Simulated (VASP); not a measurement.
# Al8SiP7 (a cell with a defect) in VASP: further runs

Al8SiP7 (a cell with a defect) is run at these levels: PBEsol; tasks: single point.

Program: VASP 6.6.1. These are calculated values, not measurements. Logs are shortened: lines on timing, memory, paths and dates and some standing lists are left out, and cuts for length are marked.

## 1. The cell of the first run

The cell holds a defect, 16 atoms: a = 10.940 Å, b = 5.470 Å, c = 5.470 Å, α = 90.00°, β = 90.00°, γ = 90.00°.

## 2. Single point, PBEsol

INCAR

```
SYSTEM = Al8SiP7
ALGO = Normal
EDIFF = 1E-6
ENCUT = 400
GGA = PS
GGA_COMPAT = .FALSE.
ISIF = 2
ISMEAR = -1
LASPH = .TRUE.
LCHARG = .FALSE.
LREAL = .FALSE.
LWAVE = .FALSE.
NBANDS = 46
NELECT = 64.0
NELM = 120
PREC = Accurate
SIGMA = 0.05
```

KPOINTS

```
Automatic mesh
0
Gamma
  2 2 2
  0.5 0.5 0.5
```

POSCAR

```
Al8SiP7
1.0
   10.9400000000      0.0000000000      0.0000000000
    0.0000000000      5.4700000000      0.0000000000
    0.0000000000      0.0000000000      5.4700000000
Al P Si
8 7 1
Direct
    0.9964330000      0.0004510000      0.0058370000
    0.5004090000      0.9920720000      0.0022560000
    0.2516780000      0.4888310000      0.0013440000
    0.7466070000      0.4955580000      0.9904650000
    0.2488260000      0.9981510000      0.5145370000
    0.7510020000      0.0021640000      0.4980850000
    0.0011330000      0.5109890000      0.4989760000
    0.5031860000      0.5031180000      0.4888200000
    0.1242550000      0.2471360000      0.2450640000
    0.3746200000      0.7524390000      0.2562480000
    0.8788450000      0.7453920000      0.2491030000
    0.3788700000      0.2589950000      0.7485640000
    0.8785430000      0.2426450000      0.7555240000
    0.1183770000      0.7550680000      0.7436950000
    0.6211070000      0.7543270000      0.7511120000
    0.6207400000      0.2464010000      0.2484630000
```

Potentials or basis: VASP PAW PBE potentials, release 64 (Al, P, Si).

Started as:

```
> cat potpaw_PBE.64/Al/POTCAR potpaw_PBE.64/P/POTCAR potpaw_PBE.64/Si/POTCAR > POTCAR
> mpirun -np 1 vasp_std > vasp.out
```

OUTCAR:

```text
SYSTEM = Al8SiP7
   EDIFF = 1E-6
   ENCUT = 400
   GGA = PS
   ISIF = 2
   ISMEAR = -1
   LASPH = .TRUE.
   LREAL = .FALSE.
   NELECT = 64.0
   NELM = 120
   PREC = Accurate

 ion  position               nearest neighbor table
   1  0.996  0.000  0.006-  13 2.30  11 2.32   9 2.34  14 2.37
   2  0.500  0.992  0.002-  15 2.31  16 2.34  10 2.35  12 2.41
   3  0.252  0.489  0.001-  12 2.33   9 2.34  10 2.42  14 2.50
   4  0.747  0.496  0.990-  15 2.37  13 2.38  16 2.40  11 2.44
   5  0.249  0.998  0.515-  14 2.32  10 2.39  12 2.39   9 2.43
   6  0.751  0.002  0.498-  13 2.38  16 2.38  15 2.40  11 2.40
[... 8 lines left out ...]
  15  0.621  0.754  0.751-   2 2.31   4 2.37   8 2.37   6 2.40
  16  0.621  0.246  0.248-   8 2.31   2 2.34   6 2.38   4 2.40

  LATTYP: Found a simple tetragonal cell.
 ALAT       =     5.4700000000
 C/A-ratio  =     2.0000000000

  Lattice vectors:

 A1 = (   0.0000000000,   5.4700000000,   0.0000000000)
 A2 = (   0.0000000000,   0.0000000000,   5.4700000000)
 A3 = (  10.9400000000,   0.0000000000,   0.0000000000)

Analysis of symmetry for initial positions (statically):
=====================================================================
 Subroutine PRICEL returns:
 Original cell was already a primitive cell.

 Routine SETGRP: Setting up the symmetry group for a
 simple tetragonal supercell.

 Subroutine GETGRP returns: Found  1 space group operations
 (whereof  1 operations were pure point group operations)
 out of a pool of 16 trial point group operations.

The static configuration has the point symmetry C_1 .

Analysis of symmetry for dynamics (positions and initial velocities):
=====================================================================
 Subroutine PRICEL returns:
 Original cell was already a primitive cell.

 Routine SETGRP: Setting up the symmetry group for a
 simple tetragonal supercell.

 Subroutine GETGRP returns: Found  1 space group operations
 (whereof  1 operations were pure point group operations)
 out of a pool of 16 trial point group operations.

The dynamic configuration has the point symmetry C_1 .

 Subroutine INISYM returns: Found  1 space group operations
 (whereof  1 operations are pure point group operations),
 and found     1 'primitive' translations

----------------------------------------------------------------------------------------

                                     Primitive cell

  volume of cell :     327.3346

  direct lattice vectors                    reciprocal lattice vectors
    10.940000000  0.000000000  0.000000000     0.091407678  0.000000000  0.000000000
     0.000000000  5.470000000  0.000000000     0.000000000  0.182815356  0.000000000
     0.000000000  0.000000000  5.470000000     0.000000000  0.000000000  0.182815356

  length of vectors
    10.940000000  5.470000000  5.470000000     0.091407678  0.182815356  0.182815356

  position of ions in fractional coordinates (direct lattice)
     0.996433000  0.000451000  0.005837000
     0.500409000  0.992072000  0.002256000
     0.251678000  0.488831000  0.001344000
     0.746607000  0.495558000  0.990465000
     0.248826000  0.998151000  0.514537000
     0.751002000  0.002164000  0.498085000
[... 8 lines left out ...]
     0.621107000  0.754327000  0.751112000
     0.620740000  0.246401000  0.248463000

  ion indices of the primitive-cell ions
   primitive index   ion index
                 1           1
                 2           2
                 3           3
                 4           4
                 5           5
                 6           6
[... 8 lines left out ...]
                15          15
                16          16

----------------------------------------------------------------------------------------

 KPOINTS: Automatic mesh

Automatic generation of k-mesh.
 Grid dimensions read from file:
 generate k-points for:    2    2    2

 Generating k-lattice:

  Cartesian coordinates                     Fractional coordinates (reciprocal lattice)
     0.045703839  0.000000000  0.000000000     0.500000000  0.000000000  0.000000000
     0.000000000  0.091407678  0.000000000     0.000000000  0.500000000  0.000000000
     0.000000000  0.000000000  0.091407678     0.000000000  0.000000000  0.500000000

  Length of vectors
     0.045703839  0.091407678  0.091407678

  Shift w.r.t. Gamma in fractional coordinates (k-lattice)
     0.500000000  0.500000000  0.500000000

 Subroutine IBZKPT returns following result:
 ===========================================

 Found      4 irreducible k-points:

 Following reciprocal coordinates:
            Coordinates               Weight
  0.250000  0.250000  0.250000      2.000000
  0.250000 -0.250000  0.250000      2.000000
  0.250000 -0.250000 -0.250000      2.000000
  0.250000  0.250000 -0.250000      2.000000
   k-points           NKPTS =      4   k-points in BZ     NKDIM =      4   number of bands    NBANDS=     46
   number of dos      NEDOS =    301   number of ions     NIONS =     16
   total plane-waves  NPLWV =  93312
   dimension x,y,z NGX =    72 NGY =   36 NGZ =   36
   dimension x,y,z NGXF=   144 NGYF=   72 NGZF=   72
   ions per type =               8   7   1
   NGX,Y,Z   is equivalent  to a cutoff of  10.94, 10.94, 10.94 a.u.
   NGXF,Y,Z  is equivalent  to a cutoff of  21.88, 21.88, 21.88 a.u.
 SYSTEM =  Al8SiP7
   PREC   = accura    normal or accurate (medium, high low for compatibility)
   ISTART =      0    job   : 0-new  1-cont  2-samecut
   ICHARG =      2    charge: 1-file 2-atom 10-const
   ISPIN  =      1    spin polarized calculation?
   LNONCOLLINEAR =      F non collinear calculations
   LSORBIT =      F    spin-orbit coupling
   LASPH  =      T    aspherical Exc in radial PAW
   ENCUT  =  400.0 eV  29.40 Ry    5.42 a.u.  17.84  8.92  8.92*2*pi/ulx,y,z
   NELM   =    120;   NELMIN=  2; NELMDL= -5     # of ELM steps
   EDIFF  = 0.1E-05   stopping-criterion for ELM
   LREAL  =      F    real-space projection
   EDIFFG = 0.1E-04   stopping-criterion for IOM
   NSW    =      0    number of steps for IOM
   IBRION =     -1    ionic relax: 0-MD 1-quasi-New 2-CG
   NFREE  =      0    steps in history (QN), initial steepest desc. (CG)
   ISIF   =      2    stress and relaxation
   ISYM   =      2    0-nonsym 1-usesym 2-fastsym
   POTIM  = 0.5000    time-step for ionic-motion
   TEBEG  =    0.0;   TEEND  =   0.0 temperature during run
   PSTRESS=    0.0 pullay stress
   NELECT =      64.0000    total number of electrons
   NUPDOWN=      -1.0000    fix difference up-down
   EMIN   =  10.00;   EMAX   =-10.00  energy-range for DOS
   EFERMI =   0.00;   METHOD = LEGACY
   ISMEAR =    -1;   SIGMA  =   0.05  broadening in eV -4-tet -1-fermi 0-gaus
   EFERMI_NEDOS =   21; number of points for ismear=-14 and -15
   IALGO  =     38    algorithm
   IMIX   =      4    mixing-type and parameters
     AMIX     =   0.40;   BMIX     =  1.00
     AMIX_MAG =   1.60;   BMIX_MAG =  1.00
  volume/ion in A,a.u.               =      20.46       138.06
  Fermi-wavevector in a.u.,A,eV,Ry     =   0.950176  1.795573 12.283814  0.902835
  Thomas-Fermi vector in A             =   2.078528
   LORBIT       =      0    0 simple, 1 ext, 2 COOP (PROOUT), +10 PAW based schemes
   GGA     = PS    functional components
   LHFCALC =     F    Hartree Fock is set to
   AEXX    =    0.0000 exact exchange contribution
   IVDW    =     0    specifies the selected vdW correction
   LEPSILON=     F    determine dielectric tensor
   LRPA    =     F    only Hartree local field effects (RPA)
 non-spin polarized calculation
  energy-cutoff  :      400.00
  volume of cell :      327.33
 maximum number of plane-waves:      5952
 NGX is ok and might be reduce to    72

 number of electron      63.9999996 magnetization

 Free energy of the ion-electron system (eV)
  ---------------------------------------------------
  ext. energy  EPLUGINS =         0.00000000
  ---------------------------------------------------
  free energy    TOTEN  =       -79.93055003 eV

  energy without entropy =      -79.93055000  energy(sigma->0) =      -79.93055002

 E-fermi :   5.8830     XC(G=0):  -9.3991

 val. band max:        4.9882984969   @ k =   0.2500  -0.2500  -0.2500
 cond. band min:       6.8067653754   @ k =   0.2500  -0.2500   0.2500
 fundamental gap:      1.8184668785
 Fermi energy:         5.8829708866

 k-point     1 :       0.2500    0.2500    0.2500
  band No.  band energies     occupation
      1      -6.5793      2.00000
      2      -6.0443      2.00000
      3      -5.4235      2.00000
      4      -5.3121      2.00000
      5      -5.1420      2.00000
      6      -5.0780      2.00000
[... 36 lines left out ...]
     43       9.2841      0.00000
     44       9.4167      0.00000

 k-point     2 :       0.2500   -0.2500    0.2500
  band No.  band energies     occupation
      1      -6.5807      2.00000
      2      -6.0382      2.00000
      3      -5.4221      2.00000
      4      -5.2909      2.00000
      5      -5.1845      2.00000
      6      -5.0795      2.00000
[... 36 lines left out ...]
     43       9.2417      0.00000
     44       9.3937      0.00000

 k-point     3 :       0.2500   -0.2500   -0.2500
  band No.  band energies     occupation
      1      -6.5797      2.00000
      2      -6.0420      2.00000
      3      -5.4222      2.00000
      4      -5.3203      2.00000
      5      -5.1433      2.00000
      6      -5.0783      2.00000
[... 36 lines left out ...]
     43       9.2677      0.00000
     44       9.4058      0.00000

 k-point     4 :       0.2500    0.2500   -0.2500
  band No.  band energies     occupation
      1      -6.5801      2.00000
      2      -6.0411      2.00000
      3      -5.4149      2.00000
      4      -5.2921      2.00000
      5      -5.1862      2.00000
      6      -5.0799      2.00000
[... 36 lines left out ...]
     43       9.2656      0.00000
     44       9.4015      0.00000
 [bands above 44 left out]

------------------------ aborting loop because EDIFF is reached ----------------------------------------

  FORCE on cell =-STRESS in cart. coord.  units (eV):
  Direction    XX          YY          ZZ          XY          YZ          ZX
  --------------------------------------------------------------------------------------
  -------------------------------------------------------------------------------------
  Total       11.3270611     13.9916949     14.1046186     -0.1575942      0.3953513     -0.3266724
  in kB       55.4416122     68.4839710     69.0366892     -0.7713631      1.9350926     -1.5989361
  external PRESSURE =      64.3207575 kB  Pullay stress =       0.0000000 kB

 VOLUME and BASIS-vectors are now :
 -----------------------------------------------------------------------------
  energy-cutoff  :      400.00
  volume of cell :      327.33
      direct lattice vectors                 reciprocal lattice vectors
    10.940000000  0.000000000  0.000000000     0.091407678  0.000000000  0.000000000
     0.000000000  5.470000000  0.000000000     0.000000000  0.182815356  0.000000000
     0.000000000  0.000000000  5.470000000     0.000000000  0.000000000  0.182815356

 POSITION                                       TOTAL-FORCE (eV/Angst)
 -----------------------------------------------------------------------------------
     10.90098      0.00247      0.03193         0.310984     -0.086114      0.030220
      5.47447      5.42663      0.01234        -0.349085      0.325523     -0.121729
      2.75336      2.67391      0.00735        -0.107552      0.676877     -0.035733
      8.16788      2.71070      5.41784         0.011943      0.085609      0.295931
      2.72216      5.45989      2.81452         0.300513      0.538441     -0.618402
      8.21596      0.01184      2.72452        -0.143839     -0.168687      0.096788
[... 8 lines left out ...]
      6.79491      4.12617      4.10858         0.551297     -0.268681     -0.450863
      6.79090      1.34781      1.35909         0.767839     -0.040774     -0.189762
 -----------------------------------------------------------------------------------
    total drift:                                0.000135     -0.000012      0.000081

  FREE ENERGIE OF THE ION-ELECTRON SYSTEM (eV)
  ---------------------------------------------------
  free  energy   TOTEN  =       -79.9305500328 eV

  energy  without entropy=      -79.9305499974  energy(sigma->0) =      -79.93055002
```

Wall time 34 s (1 thread of Intel Xeon Platinum 8488C (Sapphire Rapids), shared host); peak memory 0.29 GiB.

Results:

| Item | Value |
| --- | --- |
| Free energy | -79.9306 eV |
| Largest force | 1.268 eV/Å |

Forces on the atoms (eV/Å):
```
Al   0.311 -0.086  0.030
Al  -0.349  0.326 -0.122
Al  -0.108  0.677 -0.036
Al   0.012  0.086  0.296
Al   0.301  0.538 -0.618
Al  -0.144 -0.169  0.097
Al  -0.224 -1.135 -0.175
Al  -0.117  0.228  0.567
P    0.112  0.019  0.599
P   -0.801 -0.104 -0.257
P   -0.661  0.013 -0.137
P   -0.363 -0.512 -0.007
P   -0.010  0.656 -0.614
P    0.721 -0.226  1.017
P    0.551 -0.269 -0.451
Si   0.768 -0.041 -0.190
```

Caveat: the k points lie up to 0.57 Å⁻¹ apart; the cell carries a net charge on a neutralising background, which shifts energy and pressure; the cell is charged against a uniform background, so pressure and absolute levels hang on convention; the PAW data sets were made with another functional, which shifts forces and pressure a little.

## 3. Single point, PBEsol

INCAR

```
SYSTEM = Al8SiP7
PREC = Accurate
ENCUT = 400
EDIFF = 1E-6
ISMEAR = -1
SIGMA = 0.05
LREAL = .FALSE.
LASPH = .TRUE.
NELM = 120
ALGO = Normal
ISIF = 2
LWAVE = .FALSE.
LCHARG = .FALSE.
GGA = PS
NELECT = 58.0
NBANDS = 46
GGA_COMPAT = .FALSE.
```

KPOINTS is that of step 2.

POSCAR is that of step 2.

Potentials or basis: VASP PAW PBE potentials, release 64 (Al, P, Si).

Started as:

```
> cat potpaw_PBE.64/Al/POTCAR potpaw_PBE.64/P/POTCAR potpaw_PBE.64/Si/POTCAR > POTCAR
> mpirun -np 1 vasp_std > vasp.out
```

Run time: 35 s. Hardware: 1 thread of Intel Xeon Platinum 8488C (Sapphire Rapids), shared host; peak memory 0.29 GiB.

It converged, with:

```
Free energy   : -105.4057 eV
Largest force : 1.894 eV/Å
```

Forces on the atoms (eV/Å):
```
Al   0.355 -0.297 -0.008
Al  -1.308 -0.634 -0.899
Al  -0.140  0.768 -0.100
Al   1.062  0.963 -0.524
Al   0.265  0.130 -0.131
Al   0.902 -0.929  0.822
Al  -0.169 -0.882  0.181
Al  -1.003  0.958  1.290
P   -0.027  0.069  0.386
P   -0.228  0.121 -0.287
P   -1.036 -0.112 -0.232
P    0.365 -0.242 -0.175
P   -0.377  0.456 -0.605
P    0.510 -0.092  0.744
P    0.400 -0.138 -0.333
Si   0.430 -0.140 -0.129
```

Levels at points of the mesh, in eV from the Fermi level:
```tsv
k point	band 26	band 27	band 28	band 29	band 30	band 31	band 32	band 33
(0.25, 0.25, 0.25)	-0.81	-0.69	-0.58	-0.05	0.06	0.18	0.59	3.34
```

Caveat: the k points lie up to 0.57 Å⁻¹ apart; the cell carries a net charge on a neutralising background, which shifts energy and pressure; the cell is charged against a uniform background, so pressure and absolute levels hang on convention; the PAW data sets were made with another functional, which shifts forces and pressure a little.
